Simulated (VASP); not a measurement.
The system is Mg3S2.

```
CELL_PARAMETERS angstrom
4.57689 0.00000 0.00000
-2.28844 3.96370 0.00000
0.00000 0.00000 5.62026
ATOMIC_POSITIONS crystal
Mg 0.00000 0.00000 0.00000
Mg 0.33333 0.66667 0.64493
Mg 0.66667 0.33333 0.35507
S 0.33333 0.66667 0.15687
S 0.66667 0.33333 0.84313
```

The cell was generated, and may not be a known phase.

```yaml
Program: VASP 6.6.1
Task: relaxation of cell and atoms
Functional: PBE
Potentials_or_basis: VASP PAW PBE potentials, release 64 (Mg, S)
Cutoff: 600 eV
k_mesh: 4 × 4 × 3
Occupations: gaussian, width 0.2 eV
Spin: no spin polarisation
```

At the start: pressure -0.2 GPa; volume 20.39 Å³/atom.

Task: Where does the relaxation end?

Result: Over 8 steps the energy falls by 230.1 meV/atom and the volume is 21.12 Å³/atom (+3.6 %); space group P-3m1 (No. 164, to 0.1 Å) before and after.

The path:
```csv
step,energy change (eV),largest force (eV/Å),pressure (GPa),volume (Å³)
1,0.0000,0.9701,-0.23,101.96
2,-0.1276,1.3380,-0.19,101.53
3,-0.6310,1.6410,0.08,100.19
4,-1.0610,0.1085,3.66,97.28
5,-1.0750,0.1346,2.98,97.69
6,-1.1483,0.0854,0.20,104.82
7,-1.1490,0.0921,-0.07,105.69
8,-1.1504,0.0551,0.01,105.59
```

Final structure:
```yaml
crystal:
  lattice:
    - [4.45909, 0.00000, 0.00000]
    - [-2.22954, 3.86168, 0.00000]
    - [0.00000, 0.00000, 6.13189]
  atoms:
    - { symbol: Mg, position: [0.00000, 0.00000, 0.00000] }
    - { symbol: Mg, position: [0.33333, 0.66667, 0.67108] }
    - { symbol: Mg, position: [0.66667, 0.33333, 0.32892] }
    - { symbol: S, position: [0.33333, 0.66667, 0.24720] }
    - { symbol: S, position: [0.66667, 0.33333, 0.75280] }
```

Caveat: the k points lie up to 0.41 Å⁻¹ apart in the final cell, too coarse for converged energies and pressures of a metal; the relaxation stopped at a loose force limit of 0.08 eV/Å, so its end isn't a converged minimum.

Time and hardware: the PBE cell relaxation behind this (5 atoms in its input) took 2.1 min of wall time on one MPI rank of Intel Xeon 8481C. Launch command: `mpirun -np 1 vasp_std > vasp.out`. The host was shared, so the time is rough.
